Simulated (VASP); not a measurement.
# K3Ba (Pm-3m) in VASP: a series of runs

K3Ba is run at these levels: LDA; tasks: single point.

Program: VASP 6.6.1. These are calculated values, not measurements. Logs are shortened: lines on timing, memory, paths and dates and some standing lists are left out, and cuts for length are marked.

## (1) The cell of the first run

The structure is cubic, space group Pm-3m (No. 221). Conventional cell: a = 6.285 Å, b = 6.285 Å, c = 6.285 Å, α = 90.00°, β = 90.00°, γ = 90.00°. Ba (site symmetry m-3m) has 12 K at 4.44 Å within 5.8 Å. Within 5.8 Å of K (site symmetry 4/mmm) lie 4 Ba at 4.44 Å and 8 K at 4.44 Å.

## (2) Single point, LDA

File INCAR:

```
PREC = Accurate ; ENCUT = 500
EDIFF = 1E-6 ; ISMEAR = -1
SIGMA = 0.1 ; LREAL = F
LASPH = T ; NELM = 120
ALGO = Normal ; ISIF = 2
LWAVE = F ; LCHARG = F
GGA = CA ; NBANDS = 26
GGA_COMPAT = F
```

File KPOINTS:

```
Automatic mesh
0
Gamma
  4 4 4
```

File POSCAR:

```
K3Ba
1.0
    6.2853384913      0.0000000000      0.0000000000
    0.0000000000      6.2853384913      0.0000000000
    0.0000000000      0.0000000000      6.2853384913
Ba K
1 3
Direct
    0.0000000000      0.0000000000      0.0000000000
    0.0000000000      0.5000000000      0.5000000000
    0.5000000000      0.0000000000      0.5000000000
    0.5000000000      0.5000000000      0.0000000000
```

Potentials or basis: VASP PAW LDA potentials, release 64 (Ba_sv, K_sv).

Launch:

```
$ cat potpaw_LDA.64/Ba_sv/POTCAR potpaw_LDA.64/K_sv/POTCAR > POTCAR
$ mpirun -np 1 vasp_std > vasp.out
```

OUTCAR:

```text
PREC = Accurate
   ENCUT = 500
   EDIFF = 1E-6
   ISMEAR = -1
   LREAL = F
   LASPH = T
   NELM = 120
   ISIF = 2
   GGA = CA

 ion  position               nearest neighbor table
   1  0.000  0.000  0.000-
   2  0.000  0.500  0.500-
   3  0.500  0.000  0.500-
   4  0.500  0.500  0.000-

  LATTYP: Found a simple cubic cell.
 ALAT       =     6.2853384913

  Lattice vectors:

 A1 = (   6.2853384913,   0.0000000000,   0.0000000000)
 A2 = (   0.0000000000,   6.2853384913,   0.0000000000)
 A3 = (   0.0000000000,   0.0000000000,   6.2853384913)

Analysis of symmetry for initial positions (statically):
=====================================================================
 Subroutine PRICEL returns:
 Original cell was already a primitive cell.

 Routine SETGRP: Setting up the symmetry group for a
 simple cubic supercell.

 Subroutine GETGRP returns: Found 48 space group operations
 (whereof 48 operations were pure point group operations)
 out of a pool of 48 trial point group operations.

The static configuration has the point symmetry O_h .

Analysis of symmetry for dynamics (positions and initial velocities):
=====================================================================
 Subroutine PRICEL returns:
 Original cell was already a primitive cell.

 Routine SETGRP: Setting up the symmetry group for a
 simple cubic supercell.

 Subroutine GETGRP returns: Found 48 space group operations
 (whereof 48 operations were pure point group operations)
 out of a pool of 48 trial point group operations.

The dynamic configuration has the point symmetry O_h .

 Subroutine INISYM returns: Found 48 space group operations
 (whereof 48 operations are pure point group operations),
 and found     1 'primitive' translations

----------------------------------------------------------------------------------------

                                     Primitive cell

  volume of cell :     248.3053

  direct lattice vectors                    reciprocal lattice vectors
     6.285338491  0.000000000  0.000000000     0.159100421  0.000000000  0.000000000
     0.000000000  6.285338491  0.000000000     0.000000000  0.159100421  0.000000000
     0.000000000  0.000000000  6.285338491     0.000000000  0.000000000  0.159100421

  length of vectors
     6.285338491  6.285338491  6.285338491     0.159100421  0.159100421  0.159100421

  position of ions in fractional coordinates (direct lattice)
     0.000000000  0.000000000  0.000000000
     0.000000000  0.500000000  0.500000000
     0.500000000  0.000000000  0.500000000
     0.500000000  0.500000000  0.000000000

  ion indices of the primitive-cell ions
   primitive index   ion index
                 1           1
                 2           2
                 3           3
                 4           4

----------------------------------------------------------------------------------------

 KPOINTS: Automatic mesh

Automatic generation of k-mesh.
 Grid dimensions read from file:
 generate k-points for:    4    4    4

 Generating k-lattice:

  Cartesian coordinates                     Fractional coordinates (reciprocal lattice)
     0.039775105  0.000000000  0.000000000     0.250000000  0.000000000  0.000000000
     0.000000000  0.039775105  0.000000000     0.000000000  0.250000000  0.000000000
     0.000000000  0.000000000  0.039775105     0.000000000  0.000000000  0.250000000

  Length of vectors
     0.039775105  0.039775105  0.039775105

  Shift w.r.t. Gamma in fractional coordinates (k-lattice)
     0.000000000  0.000000000  0.000000000

 Subroutine IBZKPT returns following result:
 ===========================================

 Found     10 irreducible k-points:

 Following reciprocal coordinates:
            Coordinates               Weight
  0.000000  0.000000  0.000000      1.000000
  0.250000  0.000000  0.000000      6.000000
  0.500000  0.000000  0.000000      3.000000
  0.250000  0.250000  0.000000     12.000000
  0.500000  0.250000  0.000000     12.000000
  0.500000  0.500000  0.000000      3.000000
  0.250000  0.250000  0.250000      8.000000
  0.500000  0.250000  0.250000     12.000000
  0.500000  0.500000  0.250000      6.000000
  0.500000  0.500000  0.500000      1.000000
   k-points           NKPTS =     10   k-points in BZ     NKDIM =     10   number of bands    NBANDS=     26
   number of dos      NEDOS =    301   number of ions     NIONS =      4
   total plane-waves  NPLWV = 110592
   dimension x,y,z NGX =    48 NGY =   48 NGZ =   48
   dimension x,y,z NGXF=    96 NGYF=   96 NGZF=   96
   ions per type =               1   3
   NGX,Y,Z   is equivalent  to a cutoff of  12.70, 12.70, 12.70 a.u.
   NGXF,Y,Z  is equivalent  to a cutoff of  25.39, 25.39, 25.39 a.u.
 SYSTEM =  unknown system
   PREC   = accura    normal or accurate (medium, high low for compatibility)
   ISTART =      0    job   : 0-new  1-cont  2-samecut
   ICHARG =      2    charge: 1-file 2-atom 10-const
   ISPIN  =      1    spin polarized calculation?
   LNONCOLLINEAR =      F non collinear calculations
   LSORBIT =      F    spin-orbit coupling
   LASPH  =      T    aspherical Exc in radial PAW
   ENCUT  =  500.0 eV  36.75 Ry    6.06 a.u.  11.46 11.46 11.46*2*pi/ulx,y,z
   NELM   =    120;   NELMIN=  2; NELMDL= -5     # of ELM steps
   EDIFF  = 0.1E-05   stopping-criterion for ELM
   LREAL  =      F    real-space projection
   EDIFFG = 0.1E-04   stopping-criterion for IOM
   NSW    =      0    number of steps for IOM
   IBRION =     -1    ionic relax: 0-MD 1-quasi-New 2-CG
   NFREE  =      0    steps in history (QN), initial steepest desc. (CG)
   ISIF   =      2    stress and relaxation
   ISYM   =      2    0-nonsym 1-usesym 2-fastsym
   POTIM  = 0.5000    time-step for ionic-motion
   TEBEG  =    0.0;   TEEND  =   0.0 temperature during run
   PSTRESS=    0.0 pullay stress
   NELECT =      37.0000    total number of electrons
   NUPDOWN=      -1.0000    fix difference up-down
   EMIN   =  10.00;   EMAX   =-10.00  energy-range for DOS
   EFERMI =   0.00;   METHOD = LEGACY
   ISMEAR =    -1;   SIGMA  =   0.10  broadening in eV -4-tet -1-fermi 0-gaus
   EFERMI_NEDOS =   21; number of points for ismear=-14 and -15
   IALGO  =     38    algorithm
   IMIX   =      4    mixing-type and parameters
     AMIX     =   0.40;   BMIX     =  1.00
     AMIX_MAG =   1.60;   BMIX_MAG =  1.00
  volume/ion in A,a.u.               =      62.08       418.91
  Fermi-wavevector in a.u.,A,eV,Ry     =   0.867921  1.640132 10.249084  0.753286
  Thomas-Fermi vector in A             =   1.986525
   LORBIT       =      0    0 simple, 1 ext, 2 COOP (PROOUT), +10 PAW based schemes
   GGA     = CA    functional components
   LHFCALC =     F    Hartree Fock is set to
   AEXX    =    0.0000 exact exchange contribution
   IVDW    =     0    specifies the selected vdW correction
   LEPSILON=     F    determine dielectric tensor
   LRPA    =     F    only Hartree local field effects (RPA)
 non-spin polarized calculation
  energy-cutoff  :      500.00
  volume of cell :      248.31
 maximum number of plane-waves:      6382
 NGX is ok and might be reduce to    48

 number of electron      36.9999994 magnetization

 Free energy of the ion-electron system (eV)
  ---------------------------------------------------
  ext. energy  EPLUGINS =         0.00000000
  ---------------------------------------------------
  free energy    TOTEN  =        -5.32610945 eV

  energy without entropy =       -5.16714658  energy(sigma->0) =       -5.24662802

 E-fermi :   0.4016     XC(G=0):  -6.6883

 val. band max:        0.3988889636   @ k =   0.2500   0.2500   0.2500
 cond. band min:       0.4750458219   @ k =   0.5000   0.5000   0.5000
 fundamental gap:      0.0761568583
 Fermi energy:         0.4015581134

 k-point     1 :       0.0000    0.0000    0.0000
  band No.  band energies     occupation
      1     -30.9976      2.00000
      2     -30.9884      2.00000
      3     -30.9884      2.00000
      4     -29.1246      2.00000
      5     -14.7816      2.00000
      6     -14.7816      2.00000
[... 18 lines left out ...]
     25       2.1527      0.00000
     26       2.1527      0.00000

 k-point     2 :       0.2500    0.0000    0.0000
  band No.  band energies     occupation
      1     -30.9964      2.00000
      2     -30.9895      2.00000
      3     -30.9884      2.00000
      4     -29.1246      2.00000
      5     -14.7717      2.00000
      6     -14.7717      2.00000
[... 18 lines left out ...]
     25       2.2870      0.00000
     26       2.4736      0.00000

 k-point     3 :       0.5000    0.0000    0.0000
  band No.  band energies     occupation
      1     -30.9945      2.00000
      2     -30.9914      2.00000
      3     -30.9884      2.00000
      4     -29.1246      2.00000
      5     -14.7569      2.00000
      6     -14.7569      2.00000
[... 18 lines left out ...]
     25       2.3984      0.00000
     26       2.3984      0.00000

 k-point     4 :       0.2500    0.2500    0.0000
  band No.  band energies     occupation
      1     -30.9953      2.00000
      2     -30.9899      2.00000
      3     -30.9890      2.00000
      4     -29.1246      2.00000
      5     -14.7716      2.00000
      6     -14.7625      2.00000
[... 18 lines left out ...]
     25       2.4766      0.00000
     26       2.5829      0.00000

 k-point     5 :       0.5000    0.2500    0.0000
  band No.  band energies     occupation
      1     -30.9936      2.00000
      2     -30.9914      2.00000
      3     -30.9892      2.00000
      4     -29.1246      2.00000
      5     -14.7646      2.00000
      6     -14.7512      2.00000
[... 18 lines left out ...]
     25       2.2430      0.00000
     26       2.6463      0.00000

 k-point     6 :       0.5000    0.5000    0.0000
  band No.  band energies     occupation
      1     -30.9914      2.00000
      2     -30.9914      2.00000
      3     -30.9914      2.00000
      4     -29.1246      2.00000
      5     -14.7695      2.00000
      6     -14.7609      2.00000
[... 18 lines left out ...]
     25       2.3385      0.00000
     26       2.7653      0.00000

 k-point     7 :       0.2500    0.2500    0.2500
  band No.  band energies     occupation
      1     -30.9945      2.00000
      2     -30.9899      2.00000
      3     -30.9899      2.00000
      4     -29.1246      2.00000
      5     -14.7812      2.00000
      6     -14.7570      2.00000
[... 18 lines left out ...]
     25       2.3139      0.00000
     26       2.3139      0.00000

 k-point     8 :       0.5000    0.2500    0.2500
  band No.  band energies     occupation
      1     -30.9929      2.00000
      2     -30.9914      2.00000
      3     -30.9899      2.00000
      4     -29.1246      2.00000
      5     -14.7834      2.00000
      6     -14.7609      2.00000
[... 18 lines left out ...]
     25       2.3259      0.00000
     26       2.4866      0.00000

 k-point     9 :       0.5000    0.5000    0.2500
  band No.  band energies     occupation
      1     -30.9914      2.00000
      2     -30.9914      2.00000
      3     -30.9914      2.00000
      4     -29.1245      2.00000
      5     -14.7919      2.00000
      6     -14.7708      2.00000
[... 18 lines left out ...]
     25       2.2755      0.00000
     26       2.5519      0.00000

 k-point    10 :       0.5000    0.5000    0.5000
  band No.  band energies     occupation
      1     -30.9914      2.00000
      2     -30.9914      2.00000
      3     -30.9914      2.00000
      4     -29.1245      2.00000
      5     -14.8060      2.00000
      6     -14.7803      2.00000
[... 18 lines left out ...]
     25       2.2173      0.00000
     26       2.2173      0.00000

------------------------ aborting loop because EDIFF is reached ----------------------------------------

  FORCE on cell =-STRESS in cart. coord.  units (eV):
  Direction    XX          YY          ZZ          XY          YZ          ZX
  --------------------------------------------------------------------------------------
  -------------------------------------------------------------------------------------
  Total       -0.0552461     -0.0552461     -0.0552461      0.0000000      0.0000000     -0.0000000
  in kB       -0.3564729     -0.3564729     -0.3564729      0.0000000      0.0000000     -0.0000000
  external PRESSURE =      -0.3564729 kB  Pullay stress =       0.0000000 kB

 VOLUME and BASIS-vectors are now :
 -----------------------------------------------------------------------------
  energy-cutoff  :      500.00
  volume of cell :      248.31
      direct lattice vectors                 reciprocal lattice vectors
     6.285338491  0.000000000  0.000000000     0.159100421  0.000000000  0.000000000
     0.000000000  6.285338491  0.000000000     0.000000000  0.159100421  0.000000000
     0.000000000  0.000000000  6.285338491     0.000000000  0.000000000  0.159100421

 POSITION                                       TOTAL-FORCE (eV/Angst)
 -----------------------------------------------------------------------------------
      0.00000      0.00000      0.00000         0.000000      0.000000      0.000000
      0.00000      3.14267      3.14267         0.000000      0.000000      0.000000
      3.14267      0.00000      3.14267         0.000000      0.000000      0.000000
      3.14267      3.14267      0.00000         0.000000      0.000000      0.000000
 -----------------------------------------------------------------------------------
    total drift:                                0.000000      0.000000     -0.000000

  FREE ENERGIE OF THE ION-ELECTRON SYSTEM (eV)
  ---------------------------------------------------
  free  energy   TOTEN  =        -5.3261094524 eV

  energy  without entropy=       -5.1671465792  energy(sigma->0) =       -5.24662802
```

Wall time 69 s (1 thread of Intel Xeon (Emerald Rapids), shared host); peak memory 0.28 GiB.

Results:

```yaml
Free_energy: -5.3261 eV
Pressure: 0.0 GPa
Band_gap_on_the_k_mesh: zero (an odd number of electrons rules out a gap without spin polarisation)
```

Caveat: spin-orbit coupling is left out, which moves the levels of the heavy elements.

## (3) Single point, LDA

File INCAR:

```
SYSTEM = K3Ba
  PREC = Accurate
  ENCUT = 500
  EDIFF = 1E-6
  ISMEAR = -1
  SIGMA = 0.1
  LREAL = .False.
  LASPH = .True.
  NELM = 120
  ALGO = Normal
  ISIF = 2
  LWAVE = .False.
  LCHARG = .True.
  GGA = CA
  LELF = .True.
  LVHAR = .True.
  NBANDS = 26
  GGA_COMPAT = .False.
```

File KPOINTS:

```
regular mesh
0
Gamma
  4 4 4
  0 0 0
```

POSCAR is that of step 2.

Potentials or basis: VASP PAW LDA potentials, release 64 (Ba_sv, K_sv).

Launch:

```
$ cat potpaw_LDA.64/Ba_sv/POTCAR potpaw_LDA.64/K_sv/POTCAR > POTCAR
$ mpirun -np 1 vasp_std > vasp.out
```

It took 57 s on 1 thread of Intel Xeon (Emerald Rapids), shared host; peak memory 0.28 GiB.

It converged, with:

```yaml
Free_energy: -5.3261 eV
Pressure: 0.0 GPa
Band_gap_on_the_k_mesh: zero (an odd number of electrons rules out a gap without spin polarisation)
```

Levels at points of the mesh, in eV from the Fermi level:
```csv
k point,band 16,band 17,band 18,band 19,band 20,band 21,band 22,band 23
"(0.00, 0.00, 0.00)",-14.67,-2.51,-0.08,-0.08,0.95,1.01,1.01,1.01
"(0.50, 0.00, 0.00)",-14.68,-1.55,-1.19,0.28,0.82,0.82,1.21,1.56
"(0.50, 0.50, 0.00)",-14.68,-0.65,-0.60,-0.25,-0.25,0.95,0.95,1.22
"(0.50, 0.50, 0.50)",-14.67,-0.27,-0.27,-0.27,0.07,0.79,0.79,0.79
```

Caveat: spin-orbit coupling is left out, which moves the levels of the heavy elements.

## (4) Single point, LDA

File INCAR:

```
SYSTEM = K3Ba
PREC = Accurate ; ENCUT = 500
EDIFF = 1E-6 ; ISMEAR = -1
SIGMA = 0.1 ; LREAL = .FALSE.
LASPH = .TRUE. ; NELM = 120
ALGO = Normal ; ISIF = 2
LWAVE = .FALSE. ; LCHARG = .FALSE.
NBANDS = 26 ; GGA_COMPAT = .FALSE.
```

File KPOINTS:

```
Automatic mesh
0
G
  4 4 4
  0 0 0
```

POSCAR is that of step 3.

Launch:

```
$ cat potpaw_LDA.64/Ba_sv/POTCAR potpaw_LDA.64/K_sv/POTCAR > POTCAR
$ mpirun -np 1 vasp_std > vasp.out
```

It used 47 s of CPU time on 1 thread of Intel Xeon 8481C, with other jobs on the host.

It converged, with:

| Quantity | Value |
| --- | --- |
| Free energy | -5.3261 eV |
| Pressure | 0.0 GPa |
| Band gap on the k mesh | zero (an odd number of electrons rules out a gap without spin polarisation) |

Levels at points of the mesh, in eV from the Fermi level:
```csv
k point,band 15,band 16,band 17,band 18,band 19,band 20,band 21,band 22,band 23,band 24
"(0.00, 0.00, 0.00)",-14.67,-14.67,-2.51,-0.08,-0.08,0.95,1.01,1.01,1.01,1.75
"(0.50, 0.00, 0.00)",-14.68,-14.68,-1.55,-1.19,0.28,0.82,0.82,1.21,1.56,1.68
"(0.50, 0.50, 0.00)",-14.68,-14.68,-0.65,-0.60,-0.25,-0.25,0.95,0.95,1.22,1.84
"(0.50, 0.50, 0.50)",-14.67,-14.67,-0.27,-0.27,-0.27,0.07,0.79,0.79,0.79,0.84
```

Caveat: spin-orbit coupling is left out, which moves the levels of the heavy elements.

The gap in the log of VASP goes by the Fermi energy; the results here count the filled bands.